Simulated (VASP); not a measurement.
# WS2 (P6_3/mmc) in VASP: notebook, part 3 of 3

VASP 6.6.1. The steps go on from the part before.

### 5 Single point, PBE

This run uses another cell than the first one, of 21.79 Å³/atom.

The input, INCAR:

```
SYSTEM = WS2
PREC = Accurate
ENCUT = 520
EDIFF = 1E-6
ISMEAR = -1
SIGMA = 0.05
LREAL = .False.
LASPH = .True.
NELM = 80
ALGO = Normal
ISIF = 2
LWAVE = .False.
LCHARG = .False.
GGA = PE
NBANDS = 35
```

The input, KPOINTS:

```
Automatic mesh
0
Gamma
  10 10 3
  0 0 0
```

The input, POSCAR:

```
WS2
1.0
    3.1877423038      0.0000000000      0.0000000000
   -1.5938711519      2.7606658158      0.0000000000
    0.0000000000      0.0000000000     14.8551595841
W S
2 4
Direct
    0.6666666667      0.3333333333      0.7500000000
    0.3333333333      0.6666666667      0.2500000000
    0.6666666667      0.3333333333      0.3557595536
    0.3333333333      0.6666666667      0.8557595536
    0.6666666667      0.3333333333      0.1442404464
    0.3333333333      0.6666666667      0.6442404464
```

Potentials or basis: VASP PAW PBE potentials, release 64 (W_sv, S).

On the command line:

```bash
cat potpaw_PBE.64/W_sv/POTCAR potpaw_PBE.64/S/POTCAR > POTCAR
mpirun -np 1 vasp_std > vasp.out
```

OUTCAR:

```text
SYSTEM = WS2
   PREC = Accurate
   ENCUT = 520
   EDIFF = 1E-6
   ISMEAR = -1
   LREAL = .False.
   LASPH = .True.
   NELM = 80
   ISIF = 2
   GGA = PE

 ion  position               nearest neighbor table
   1  0.667  0.333  0.750-   4 2.42   6 2.42   4 2.42   6 2.42   4 2.42   6 2.42
   2  0.333  0.667  0.250-   3 2.42   5 2.42   3 2.42   5 2.42   3 2.42   5 2.42
   3  0.667  0.333  0.356-   2 2.42   2 2.42   2 2.42
   4  0.333  0.667  0.856-   1 2.42   1 2.42   1 2.42
   5  0.667  0.333  0.144-   2 2.42   2 2.42   2 2.42
   6  0.333  0.667  0.644-   1 2.42   1 2.42   1 2.42

  LATTYP: Found a hexagonal cell.
 ALAT       =     3.1877423038
 C/A-ratio  =     4.6600879771

  Lattice vectors:

 A1 = (   3.1877423038,   0.0000000000,   0.0000000000)
 A2 = (  -1.5938711519,   2.7606658158,   0.0000000000)
 A3 = (   0.0000000000,   0.0000000000,  14.8551595841)

Analysis of symmetry for initial positions (statically):
=====================================================================
 Subroutine PRICEL returns:
 Original cell was already a primitive cell.

 Routine SETGRP: Setting up the symmetry group for a
 hexagonal supercell.

 Subroutine GETGRP returns: Found 24 space group operations
 (whereof 12 operations were pure point group operations)
 out of a pool of 24 trial point group operations.

The static configuration has the point symmetry D_3d.
 The point group associated with its full space group is D_6h.

Analysis of symmetry for dynamics (positions and initial velocities):
=====================================================================
 Subroutine PRICEL returns:
 Original cell was already a primitive cell.

 Routine SETGRP: Setting up the symmetry group for a
 hexagonal supercell.

 Subroutine GETGRP returns: Found 24 space group operations
 (whereof 12 operations were pure point group operations)
 out of a pool of 24 trial point group operations.

The dynamic configuration has the point symmetry D_3d.
 The point group associated with its full space group is D_6h.

 Subroutine INISYM returns: Found 24 space group operations
 (whereof 12 operations are pure point group operations),
 and found     1 'primitive' translations

----------------------------------------------------------------------------------------

                                     Primitive cell

  volume of cell :     130.7297

  direct lattice vectors                    reciprocal lattice vectors
     3.187742304  0.000000000  0.000000000     0.313701644  0.181115728  0.000000000
    -1.593871152  2.760665816  0.000000000     0.000000000  0.362231457  0.000000000
     0.000000000  0.000000000 14.855159584     0.000000000  0.000000000  0.067316678

  length of vectors
     3.187742304  3.187742304 14.855159584     0.362231457  0.362231457  0.067316678

  position of ions in fractional coordinates (direct lattice)
     0.666666667  0.333333333  0.750000000
     0.333333333  0.666666667  0.250000000
     0.666666667  0.333333333  0.355759554
     0.333333333  0.666666667  0.855759554
     0.666666667  0.333333333  0.144240446
     0.333333333  0.666666667  0.644240446

  ion indices of the primitive-cell ions
   primitive index   ion index
                 1           1
[... 21 lines left out ...]
  Length of vectors
     0.036223146  0.036223146  0.022438893

  Shift w.r.t. Gamma in fractional coordinates (k-lattice)
     0.000000000  0.000000000  0.000000000

 Subroutine IBZKPT returns following result:
 ===========================================

 Found     28 irreducible k-points:

 Following reciprocal coordinates:
            Coordinates               Weight
  0.000000  0.000000  0.000000      1.000000
  0.100000 -0.000000  0.000000      6.000000
  0.200000 -0.000000  0.000000      6.000000
  0.300000  0.000000  0.000000      6.000000
  0.400000  0.000000  0.000000      6.000000
  0.500000  0.000000  0.000000      3.000000
[... 16 lines left out ...]
  0.300000  0.100000  0.333333     24.000000
  0.400000  0.100000  0.333333     24.000000
 [... further k-points ...]
   k-points           NKPTS =     28   k-points in BZ     NKDIM =     28   number of bands    NBANDS=     35
   number of dos      NEDOS =    301   number of ions     NIONS =      6
   total plane-waves  NPLWV =  64512
   dimension x,y,z NGX =    24 NGY =   24 NGZ =  112
   dimension x,y,z NGXF=    48 NGYF=   48 NGZF=  224
   ions per type =               2   4
   NGX,Y,Z   is equivalent  to a cutoff of  12.52, 12.52, 12.53 a.u.
   NGXF,Y,Z  is equivalent  to a cutoff of  25.03, 25.03, 25.07 a.u.
 SYSTEM =  WS2
   PREC   = accura    normal or accurate (medium, high low for compatibility)
   ISTART =      0    job   : 0-new  1-cont  2-samecut
   ICHARG =      2    charge: 1-file 2-atom 10-const
   ISPIN  =      1    spin polarized calculation?
   LNONCOLLINEAR =      F non collinear calculations
   LSORBIT =      F    spin-orbit coupling
   LASPH  =      T    aspherical Exc in radial PAW
   ENCUT  =  520.0 eV  38.22 Ry    6.18 a.u.   5.93  5.93 27.62*2*pi/ulx,y,z
   NELM   =     80;   NELMIN=  2; NELMDL= -5     # of ELM steps
   EDIFF  = 0.1E-05   stopping-criterion for ELM
   LREAL  =      F    real-space projection
[... 7 lines left out ...]
   TEBEG  =    0.0;   TEEND  =   0.0 temperature during run
   PSTRESS=    0.0 pullay stress
   NELECT =      52.0000    total number of electrons
   NUPDOWN=      -1.0000    fix difference up-down
   EMIN   =  10.00;   EMAX   =-10.00  energy-range for DOS
   EFERMI =   0.00;   METHOD = LEGACY
   ISMEAR =    -1;   SIGMA  =   0.05  broadening in eV -4-tet -1-fermi 0-gaus
   EFERMI_NEDOS =   21; number of points for ismear=-14 and -15
   IALGO  =     38    algorithm
   IMIX   =      4    mixing-type and parameters
     AMIX     =   0.40;   BMIX     =  1.00
     AMIX_MAG =   1.60;   BMIX_MAG =  1.00
  volume/ion in A,a.u.               =      21.79       147.03
  Fermi-wavevector in a.u.,A,eV,Ry     =   1.203976  2.275185 19.722436  1.449558
  Thomas-Fermi vector in A             =   2.339714
   LORBIT       =      0    0 simple, 1 ext, 2 COOP (PROOUT), +10 PAW based schemes
   GGA     = PE    functional components
   LHFCALC =     F    Hartree Fock is set to
   AEXX    =    0.0000 exact exchange contribution
   IVDW    =     0    specifies the selected vdW correction
   LEPSILON=     F    determine dielectric tensor
   LRPA    =     F    only Hartree local field effects (RPA)
 non-spin polarized calculation
  energy-cutoff  :      520.00
  volume of cell :      130.73
 maximum number of plane-waves:      3560
 NGX is ok and might be reduce to    24
   NGX = 11   NGY = 11   NGZ = 55

 number of electron      52.0000001 magnetization

 Free energy of the ion-electron system (eV)
  ---------------------------------------------------
  ext. energy  EPLUGINS =         0.00000000
  ---------------------------------------------------
  free energy    TOTEN  =       -47.36412447 eV

  energy without entropy =      -47.36412446  energy(sigma->0) =      -47.36412447

 E-fermi :   5.5092     XC(G=0):  -9.5018

 val. band max:        4.6923767695   @ k =   0.0000   0.0000   0.0000
 cond. band min:       6.4767275321   @ k =   0.2000   0.1000   0.0000
 fundamental gap:      1.7843507626
 Fermi energy:         5.5091851556

 k-point     1 :       0.0000    0.0000    0.0000
  band No.  band energies     occupation
      1     -69.5221      2.00000
      2     -69.5220      2.00000
      3     -33.7500      2.00000
      4     -33.7500      2.00000
      5     -33.6062      2.00000
      6     -33.6062      2.00000
[... 901 lines left out ...]
     34       9.0514      0.00000
     35      10.0777      0.00000

 [... further k-points ...]

------------------------ aborting loop because EDIFF is reached ----------------------------------------

  FORCE on cell =-STRESS in cart. coord.  units (eV):
  Direction    XX          YY          ZZ          XY          YZ          ZX
  --------------------------------------------------------------------------------------
  -------------------------------------------------------------------------------------
  Total       -0.0265727     -0.0265727     -0.0324186      0.0000000     -0.0000000      0.0000000
  in kB       -0.3256653     -0.3256653     -0.3973104      0.0000000     -0.0000000      0.0000000
  external PRESSURE =      -0.3495470 kB  Pullay stress =       0.0000000 kB

 VOLUME and BASIS-vectors are now :
 -----------------------------------------------------------------------------
  energy-cutoff  :      520.00
  volume of cell :      130.73
      direct lattice vectors                 reciprocal lattice vectors
     3.187742304  0.000000000  0.000000000     0.313701644  0.181115728  0.000000000
    -1.593871152  2.760665816  0.000000000     0.000000000  0.362231457  0.000000000
     0.000000000  0.000000000 14.855159584     0.000000000  0.000000000  0.067316678

 POSITION                                       TOTAL-FORCE (eV/Angst)
 -----------------------------------------------------------------------------------
      1.59387      0.92022     11.14137        -0.000000      0.000000     -0.000000
     -0.00000      1.84044      3.71379         0.000000     -0.000000     -0.000000
      1.59387      0.92022      5.28486        -0.000000      0.000000      0.002691
     -0.00000      1.84044     12.71244         0.000000     -0.000000      0.002691
      1.59387      0.92022      2.14271        -0.000000      0.000000     -0.002691
     -0.00000      1.84044      9.57029         0.000000     -0.000000     -0.002691
 -----------------------------------------------------------------------------------
    total drift:                               -0.000000      0.000000     -0.000000

  FREE ENERGIE OF THE ION-ELECTRON SYSTEM (eV)
  ---------------------------------------------------
  free  energy   TOTEN  =       -47.3641244670 eV

  energy  without entropy=      -47.3641244650  energy(sigma->0) =      -47.36412447
```

stdout:

```text
POSCAR found type information on POSCAR W S
 POSCAR found :  2 types and       6 ions
 scaLAPACK will be used
 LDA part: xc-table for (Slater+PW92), standard interpolation
 POSCAR, INCAR and KPOINTS ok, starting setup
 FFT: planning ... GRIDC
 FFT: planning ... GRID_SOFT
 FFT: planning ... GRID
 WAVECAR not read
 entering main loop
```

Wall time 96 s (1 thread of Intel Xeon Platinum 8259CL at 2.50GHz (Skylake/Cascade Lake), shared host); peak memory 0.29 GiB.

Results:

* Free energy: -47.3641 eV
* Pressure: 0.0 GPa
* Band gap on the k mesh: 1.78 eV (least direct gap 2.14 eV)

Forces on the atoms (eV/Å):
```
W    0.000  0.000  0.000
W    0.000  0.000  0.000
S    0.000  0.000  0.003
S    0.000  0.000  0.003
S    0.000  0.000 -0.003
S    0.000  0.000 -0.003
```

Caveat: spin-orbit coupling is left out, which moves the levels of the heavy elements; an odd mesh through Γ misses points on the zone boundary, where band edges can lie; this functional lacks dispersion, which binds the layers, so the pressure and a relaxed spacing across them are unreliable.

### 6 Relaxation of cell and atoms, PBE+D4

This run uses another cell than the first one, of 18.24 Å³/atom.

The input, INCAR:

```
SYSTEM = WS2
PREC = Accurate
ENCUT = 600
EDIFF = 1E-7
ISMEAR = -1
SIGMA = 0.05
LREAL = .False.
LASPH = .True.
NELM = 80
ALGO = Normal
ISIF = 3
LWAVE = .False.
LCHARG = .False.
GGA = PE
IVDW = 13
IBRION = 2
NSW = 60
EDIFFG = -0.01
```

The input, KPOINTS:

```
regular mesh
0
Gamma
  10 10 3
  0 0 0
```

The input, POSCAR:

```
WS2
1.0
    3.1800000000      0.0000000000      0.0000000000
   -1.5900000000      2.7539607840      0.0000000000
    0.0000000000      0.0000000000     12.5000000000
W S
2 4
Direct
    0.6666666667      0.3333333333      0.7500000000
    0.3333333333      0.6666666667      0.2500000000
    0.6666666667      0.3333333333      0.3750000000
    0.3333333333      0.6666666667      0.8750000000
    0.6666666667      0.3333333333      0.1250000000
    0.3333333333      0.6666666667      0.6250000000
```

Potentials or basis: VASP PAW PBE potentials, release 64 (W_sv, S).

On the command line:

```bash
cat potpaw_PBE.64/W_sv/POTCAR potpaw_PBE.64/S/POTCAR > POTCAR
mpirun -np 1 vasp_std > vasp.out
```

It took 13 min on 1 thread of Intel Xeon Platinum 8259CL at 2.50GHz (Skylake/Cascade Lake), shared host; peak memory 0.33 GiB.

It converged, with:

| Property | Result |
| --- | --- |
| Free energy | -49.8992 eV |
| Relaxed volume | 17.54 Å³/atom |
| Relaxed cell | a = 3.155 Å, b = 3.155 Å, c = 12.212 Å, α = 90.00°, β = 90.00°, γ = 120.00° |
| Space group after relaxing (to 0.1 Å) | P6_3/mmc (No. 194) |
| Energy gained by relaxing | 4.3 meV/atom |
| Ionic steps | 10 |
| Pressure after relaxing | 0.0 GPa |
| Largest force after relaxing | 0.009 eV/Å |
| Band gap on the k mesh | 1.01 eV (least direct gap 2.16 eV) |
| Dispersion energy per atom | -0.448 eV |

Forces in eV/Å, atoms in the order of the input:
```
W    0.000  0.000  0.000
W    0.000  0.000  0.000
S    0.000  0.000 -0.009
S    0.000  0.000 -0.009
S    0.000  0.000  0.009
S    0.000  0.000  0.009
```

Stress tensor (GPa, compression positive):
```
 0.08  0.00  0.00
 0.00  0.08  0.00
 0.00  0.00 -0.09
```

The path:
```csv
step,energy change (eV),largest force (eV/Å),pressure (GPa),volume (Å³)
1,0.0000,0.1300,-1.33,109.47
2,-0.0077,0.2620,1.51,107.09
3,-0.0106,0.2158,0.51,107.90
4,-0.0117,0.0969,-0.75,107.87
5,-0.0138,0.0390,-0.20,107.88
6,-0.0163,0.0329,-0.19,107.57
7,-0.0221,0.0150,-0.13,106.64
8,-0.0258,0.0214,0.09,104.77
9,-0.0260,0.0078,0.02,105.33
10,-0.0260,0.0093,0.02,105.26
```

Final structure:
```cif
data_structure
_symmetry_space_group_name_H-M 'P 1'
_symmetry_Int_Tables_number 1
_cell_length_a 3.1549
_cell_length_b 3.1549
_cell_length_c 12.2117
_cell_angle_alpha 90.000
_cell_angle_beta 90.000
_cell_angle_gamma 120.000
_cell_volume 105.26
loop_
_atom_site_label
_atom_site_type_symbol
_atom_site_fract_x
_atom_site_fract_y
_atom_site_fract_z
_atom_site_occupancy
W1 W 0.66667 0.33333 0.75000 1
W2 W 0.33333 0.66667 0.25000 1
S1 S 0.66667 0.33333 0.37902 1
S2 S 0.33333 0.66667 0.87902 1
S3 S 0.66667 0.33333 0.12098 1
S4 S 0.33333 0.66667 0.62098 1
```

Levels at points of the mesh, in eV from the valence-band top:
| k point | band 23 | band 24 | band 25 | band 26 | band 27 | band 28 | band 29 | band 30 |
| --- | --- | --- | --- | --- | --- | --- | --- | --- |
| (0.00, 0.00, 0.00) | -2.18 | -1.45 | -1.25 | 0.00 | 2.29 | 2.29 | 2.30 | 2.30 |
| (0.50, 0.00, 0.00) | -1.99 | -1.76 | -1.74 | -1.54 | 2.31 | 2.36 | 2.57 | 2.90 |

Caveat: spin-orbit coupling is left out, which moves the levels of the heavy elements; an odd mesh through Γ misses points on the zone boundary, where band edges can lie. Expect the measured gap to be larger: semilocal functionals such as PBE lack the derivative discontinuity.

### 7 Overview

| task | level | cell | cutoff (eV) | gap on the mesh (eV) | pressure (GPa) | largest force (eV/Å) |
| --- | --- | --- | --- | --- | --- | --- |
| single point | PBE+D4 | a = 3.156, b = 3.156, c = 12.198 Å, angles 90.0, 90.0, 120.0°, 6 atoms, atomic positions A | 520 | 1.00 | 0.0 | 0.01 |
| single point | PBE+D3(BJ) | a = 3.159, b = 3.159, c = 12.249 Å, angles 90.0, 90.0, 120.0°, 6 atoms, atomic positions A | 520 | 1.03 | -0.6 | - |
| single point | PBE+D3(BJ) | a = 3.180, b = 3.180, c = 12.500 Å, angles 90.0, 90.0, 120.0°, 6 atoms, atomic positions B | 520 | 1.14 | -1.6 | 0.14 |
| single point | PBE | a = 3.188, b = 3.188, c = 14.855 Å, angles 90.0, 90.0, 120.0°, 6 atoms, atomic positions C | 520 | 1.78 | 0.0 | - |
| relaxation of cell and atoms | PBE+D4 | relaxed from a = 3.180, b = 3.180, c = 12.500 Å, angles 90.0, 90.0, 120.0°, 6 atoms, atomic positions B | 600 | 1.01 | 0.0 | 0.01 |

Alike in all rows: potentials or basis VASP PAW PBE potentials, release 64 (W_sv, S); no spin polarisation; k mesh 10 × 10 × 3; smearing fermi-dirac 0.05 eV.

Caveats: spin-orbit coupling is left out, which moves the levels of the heavy elements; an odd mesh through Γ misses points on the zone boundary, where band edges can lie; three body term missing (at least some runs); this functional lacks dispersion, which binds the layers, so the pressure and a relaxed spacing across them are unreliable (at least some runs).

Absolute energies hang on the potentials; compare differences alone.
